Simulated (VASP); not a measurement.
# LiF (Fm-3m) in VASP: relaxation of cell and atoms with r2SCAN

Aim: the relaxation of cell and atoms of LiF with r2SCAN.

Everything below comes from runs of VASP 6.6.1. Logs are shortened: lines on timing, memory, paths and dates and some standing lists are left out, and cuts for length are marked.

**1. The cell of the first run**

Symmetry: Fm-3m, No. 225, cubic system. The conventional cell has a = 4.028 Å, b = 4.028 Å, c = 4.028 Å, α = 90.00°, β = 90.00°, γ = 90.00°. Li (site symmetry m-3m) has 6 F at 2.01 Å within 2.7 Å. F (site symmetry m-3m) has 6 Li at 2.01 Å within 2.7 Å.

**2. Relaxation of cell and atoms, r2SCAN**

File POSCAR:

```
LiF
1.0
    0.0000000000      2.0140000000      2.0140000000
    2.0140000000      0.0000000000      2.0140000000
    2.0140000000      2.0140000000      0.0000000000
Li F
1 1
Direct
    0.0000000000      0.0000000000      0.0000000000
    0.5000000000      0.5000000000      0.5000000000
```

File INCAR.step1:

```
SYSTEM = LiF
PREC = Accurate
ENCUT = 1490
ISMEAR = -1
SIGMA = 0.005
LREAL = .FALSE.
LASPH = .TRUE.
NELM = 120
GGA = PE
ALGO = Normal
EDIFF = 1E-5
LWAVE = .TRUE.
LCHARG = .FALSE.
GGA_COMPAT = .FALSE.
IBRION = 2
ISIF = 3
EDIFFG = -0.005
NELMIN = 4
NSW = 100
```

File INCAR.step2:

```
SYSTEM = LiF
PREC = Accurate
ENCUT = 1490
EDIFF = 1E-7
ISMEAR = -1
SIGMA = 0.005
LREAL = .FALSE.
LASPH = .TRUE.
NELM = 120
ALGO = Normal
ISIF = 3
LWAVE = .FALSE.
LCHARG = .FALSE.
METAGGA = R2SCAN
LMIXTAU = .TRUE.
IBRION = 2
NSW = 100
EDIFFG = -0.002
ISTART = 1
GGA_COMPAT = .FALSE.
NELMIN = 4
```

File KPOINTS:

```
Automatic mesh
0
G
  10 10 10
  0 0 0
```

Potentials or basis: VASP PAW PBE potentials, release 64 (Li_sv, F_h).

Started as:

```console
cat potpaw_PBE.64/Li_sv/POTCAR potpaw_PBE.64/F_h/POTCAR > POTCAR
cp INCAR.step1 INCAR
mpirun -np 1 vasp_std > vasp.out
cp INCAR.step2 INCAR
mpirun -np 1 vasp_std > vasp.out
```

OUTCAR:

```text
SYSTEM = LiF
   PREC = Accurate
   ENCUT = 1490
   EDIFF = 1E-7
   ISMEAR = -1
   LREAL = .FALSE.
   LASPH = .TRUE.
   NELM = 120
   ISIF = 3
   METAGGA = R2SCAN
   IBRION = 2
   NSW = 100
   EDIFFG = -0.002
   ISTART = 1
   NELMIN = 4

 ion  position               nearest neighbor table
   1  0.000  0.000  0.000-   2 2.01   2 2.01   2 2.01   2 2.01   2 2.01   2 2.01
   2  0.500  0.500  0.500-   1 2.01   1 2.01   1 2.01   1 2.01   1 2.01   1 2.01

  LATTYP: Found a face centered cubic cell.
 ALAT       =     4.0280000000

  Lattice vectors:

 A1 = (   0.0000000000,   2.0140000000,   2.0140000000)
 A2 = (   2.0140000000,   0.0000000000,   2.0140000000)
 A3 = (   2.0140000000,   2.0140000000,   0.0000000000)

Analysis of symmetry for initial positions (statically):
=====================================================================
 Subroutine PRICEL returns:
 Original cell was already a primitive cell.

 Routine SETGRP: Setting up the symmetry group for a
 face centered cubic supercell.

 Subroutine GETGRP returns: Found 48 space group operations
 (whereof 48 operations were pure point group operations)
 out of a pool of 48 trial point group operations.

The static configuration has the point symmetry O_h .

Analysis of symmetry for dynamics (positions and initial velocities):
=====================================================================
 Subroutine PRICEL returns:
 Original cell was already a primitive cell.

 Routine SETGRP: Setting up the symmetry group for a
 face centered cubic supercell.

 Subroutine GETGRP returns: Found 48 space group operations
 (whereof 48 operations were pure point group operations)
 out of a pool of 48 trial point group operations.

The dynamic configuration has the point symmetry O_h .

 Subroutine INISYM returns: Found 48 space group operations
 (whereof 48 operations are pure point group operations),
 and found     1 'primitive' translations

----------------------------------------------------------------------------------------

                                     Primitive cell

  volume of cell :      16.3384

  direct lattice vectors                    reciprocal lattice vectors
     0.000000000  2.014000000  2.014000000    -0.248262165  0.248262165  0.248262165
     2.014000000  0.000000000  2.014000000     0.248262165 -0.248262165  0.248262165
     2.014000000  2.014000000  0.000000000     0.248262165  0.248262165 -0.248262165

  length of vectors
     2.848226115  2.848226115  2.848226115     0.430002683  0.430002683  0.430002683

  position of ions in fractional coordinates (direct lattice)
     0.000000000  0.000000000  0.000000000
     0.500000000  0.500000000  0.500000000

  ion indices of the primitive-cell ions
   primitive index   ion index
                 1           1
                 2           2

----------------------------------------------------------------------------------------

 KPOINTS: Automatic mesh

Automatic generation of k-mesh.
 Grid dimensions read from file:
 generate k-points for:   10   10   10

 Generating k-lattice:

  Cartesian coordinates                     Fractional coordinates (reciprocal lattice)
    -0.024826216  0.024826216  0.024826216     0.100000000  0.000000000  0.000000000
     0.024826216 -0.024826216  0.024826216     0.000000000  0.100000000  0.000000000
     0.024826216  0.024826216 -0.024826216     0.000000000  0.000000000  0.100000000

  Length of vectors
     0.043000268  0.043000268  0.043000268

  Shift w.r.t. Gamma in fractional coordinates (k-lattice)
     0.000000000  0.000000000  0.000000000

 Subroutine IBZKPT returns following result:
 ===========================================

 Found     47 irreducible k-points:

 Following reciprocal coordinates:
            Coordinates               Weight
  0.000000  0.000000  0.000000      1.000000
  0.100000  0.000000  0.000000      8.000000
  0.200000  0.000000  0.000000      8.000000
  0.300000  0.000000  0.000000      8.000000
  0.400000  0.000000  0.000000      8.000000
  0.500000  0.000000  0.000000      4.000000
[... 16 lines left out ...]
  0.300000  0.300000  0.000000      6.000000
  0.400000  0.300000  0.000000     24.000000
 [... further k-points ...]
   k-points           NKPTS =     47   k-points in BZ     NKDIM =     47   number of bands    NBANDS=      9
   number of dos      NEDOS =    301   number of ions     NIONS =      2
   total plane-waves  NPLWV =  46656
   dimension x,y,z NGX =    36 NGY =   36 NGZ =   36
   dimension x,y,z NGXF=    72 NGYF=   72 NGZF=   72
   ions per type =               1   1
   NGX,Y,Z   is equivalent  to a cutoff of  21.01, 21.01, 21.01 a.u.
   NGXF,Y,Z  is equivalent  to a cutoff of  42.03, 42.03, 42.03 a.u.
 SYSTEM =  LiF
   PREC   = accura    normal or accurate (medium, high low for compatibility)
   ISTART =      1    job   : 0-new  1-cont  2-samecut
   ICHARG =      0    charge: 1-file 2-atom 10-const
   ISPIN  =      1    spin polarized calculation?
   LNONCOLLINEAR =      F non collinear calculations
   LSORBIT =      F    spin-orbit coupling
   LASPH  =      T    aspherical Exc in radial PAW
   ENCUT  = 1490.0 eV 109.51 Ry   10.46 a.u.   8.96  8.96  8.96*2*pi/ulx,y,z
   NELM   =    120;   NELMIN=  4; NELMDL=  0     # of ELM steps
   EDIFF  = 0.1E-06   stopping-criterion for ELM
   LREAL  =      F    real-space projection
   EDIFFG = -.2E-02   stopping-criterion for IOM
   NSW    =    100    number of steps for IOM
   IBRION =      2    ionic relax: 0-MD 1-quasi-New 2-CG
   NFREE  =      1    steps in history (QN), initial steepest desc. (CG)
   ISIF   =      3    stress and relaxation
   ISYM   =      2    0-nonsym 1-usesym 2-fastsym
   POTIM  = 0.5000    time-step for ionic-motion
   TEBEG  =    0.0;   TEEND  =   0.0 temperature during run
   PSTRESS=    0.0 pullay stress
   NELECT =      10.0000    total number of electrons
   NUPDOWN=      -1.0000    fix difference up-down
   EMIN   =  10.00;   EMAX   =-10.00  energy-range for DOS
   EFERMI =   0.00;   METHOD = LEGACY
   ISMEAR =    -1;   SIGMA  =   0.01  broadening in eV -4-tet -1-fermi 0-gaus
   EFERMI_NEDOS =   21; number of points for ismear=-14 and -15
   IALGO  =     38    algorithm
   IMIX   =      4    mixing-type and parameters
     AMIX     =   0.40;   BMIX     =  1.00
     AMIX_MAG =   1.60;   BMIX_MAG =  1.00
  volume/ion in A,a.u.               =       8.17        55.13
  Fermi-wavevector in a.u.,A,eV,Ry     =   1.389970  2.626662 26.286674  1.932016
  Thomas-Fermi vector in A             =   2.513950
   LORBIT       =      0    0 simple, 1 ext, 2 COOP (PROOUT), +10 PAW based schemes
   METAGGA = R2SCAN    functional components
   LHFCALC =     F    Hartree Fock is set to
   AEXX    =    0.0000 exact exchange contribution
   IVDW    =     0    specifies the selected vdW correction
   LEPSILON=     F    determine dielectric tensor
   LRPA    =     F    only Hartree local field effects (RPA)
 conjugate gradient relaxation of ions
 non-spin polarized calculation
  energy-cutoff  :     1490.00
  volume of cell :       16.34
 maximum number of plane-waves:      2162
   NGX = 17   NGY = 17   NGZ = 17

--------------------------------------- Ionic step        1  -------------------------------------------

 number of electron      10.0000000 magnetization

 Free energy of the ion-electron system (eV)
  ---------------------------------------------------
  ext. energy  EPLUGINS =         0.00000000
  ---------------------------------------------------
  free energy    TOTEN  =       -11.91583737 eV

  energy without entropy =      -11.91583737  energy(sigma->0) =      -11.91583737

------------------------ aborting loop because EDIFF is reached ----------------------------------------

  FORCE on cell =-STRESS in cart. coord.  units (eV):
  Direction    XX          YY          ZZ          XY          YZ          ZX
  --------------------------------------------------------------------------------------
  -------------------------------------------------------------------------------------
  Total       -0.3004254     -0.3004254     -0.3004254     -0.0000000     -0.0000000     -0.0000000
  in kB      -29.4604131    -29.4604131    -29.4604131     -0.0000000     -0.0000000     -0.0000000
  external PRESSURE =     -29.4604131 kB  Pullay stress =       0.0000000 kB
[... 93 lines left out ...]
  energy  without entropy=      -11.9216279767  energy(sigma->0) =      -11.92162798

--------------------------------------- Ionic step        4  -------------------------------------------

 number of electron      10.0000001 magnetization

 Free energy of the ion-electron system (eV)
  ---------------------------------------------------
  ext. energy  EPLUGINS =         0.00000000
  ---------------------------------------------------
  free energy    TOTEN  =       -11.92169525 eV

  energy without entropy =      -11.92169525  energy(sigma->0) =      -11.92169525

 E-fermi :  -0.6231     XC(G=0): -10.7440

 val. band max:       -0.8748326618   @ k =   0.0000   0.0000   0.0000
 cond. band min:       9.7586996251   @ k =   0.0000   0.0000   0.0000
 fundamental gap:     10.6335322870
 Fermi energy:        -0.6230795228

 k-point     1 :       0.0000    0.0000    0.0000
  band No.  band energies     occupation
      1     -42.8434      2.00000
      2     -22.0705      2.00000
      3      -0.8748      2.00000
      4      -0.8748      2.00000
      5      -0.8748      2.00000
      6       9.7587      0.00000
      7      25.0440      0.00000
      8      25.0440      0.00000
      9      25.0440      0.00000
[... 265 lines left out ...]
 k-point    24 :       0.4000    0.3000    0.0000
  band No.  band energies     occupation
      1     -42.7753      2.00000
      2     -21.5258      2.00000
      3      -3.2908      2.00000
      4      -1.8009      2.00000
      5      -1.6858      2.00000
      6      13.7786      0.00000
      7      17.2732      0.00000
      8      19.7668      0.00000
      9      21.3781      0.00000

 [... further k-points ...]

------------------------ aborting loop because EDIFF is reached ----------------------------------------

  FORCE on cell =-STRESS in cart. coord.  units (eV):
  Direction    XX          YY          ZZ          XY          YZ          ZX
  --------------------------------------------------------------------------------------
  -------------------------------------------------------------------------------------
  Total        0.0011515      0.0011515      0.0011515      0.0000000      0.0000000      0.0000000
  in kB        0.1172008      0.1172008      0.1172008      0.0000000      0.0000000      0.0000000
  external PRESSURE =       0.1172008 kB  Pullay stress =       0.0000000 kB
[... 17 lines left out ...]
  FREE ENERGIE OF THE ION-ELECTRON SYSTEM (eV)
  ---------------------------------------------------
  free  energy   TOTEN  =       -11.9216952524 eV

  energy  without entropy=      -11.9216952524  energy(sigma->0) =      -11.92169525

 reached required accuracy - stopping structural energy minimisation
```

Wall time 4.1 min (1 thread of Intel Xeon Platinum 8488C (Sapphire Rapids), shared host); peak memory 0.23 GiB.

Results:

* Free energy: -11.9217 eV
* Relaxed volume: 7.87 Å³/atom
* Relaxed cell: a = 2.813 Å, b = 2.813 Å, c = 2.813 Å, α = 60.00°, β = 60.00°, γ = 60.00°
* Space group after relaxing (to 0.1 Å): Fm-3m (No. 225)
* Energy gained by relaxing: 2.9 meV/atom
* Ionic steps: 4
* Pressure after relaxing: 0.0 GPa
* Band gap on the k mesh: 10.63 eV

The path:
```tsv
step	energy change (eV)	largest force (eV/Å)	pressure (GPa)	volume (Å³)
1	0.0000	0.0000	-2.95	16.34
2	-0.0048	0.0000	-1.28	15.99
3	-0.0058	0.0000	-0.31	15.80
4	-0.0059	0.0000	0.01	15.74
```

Final structure:
```yaml
crystal:
  lattice:
    - [0.00000, 1.98919, 1.98919]
    - [1.98919, 0.00000, 1.98919]
    - [1.98919, 1.98919, 0.00000]
  atoms:
    - { symbol: Li, position: [0.00000, 0.00000, 0.00000] }
    - { symbol: F, position: [0.50000, 0.50000, 0.50000] }
```

Levels at points of the mesh, in eV from the valence-band top:
```tsv
k point	band 2	band 3	band 4	band 5	band 6	band 7	band 8	band 9
(0.00, 0.00, 0.00)	-21.20	0.00	0.00	0.00	10.63	25.92	25.92	25.92
(0.50, 0.00, 0.00)	-20.76	-2.60	-0.25	-0.25	12.06	18.61	20.78	20.78
(0.50, 0.50, 0.00)	-20.47	-3.16	-1.06	-1.06	16.44	17.68	19.62	22.39
```

Caveat: the PAW data sets were made with another functional, which shifts forces and pressure a little.
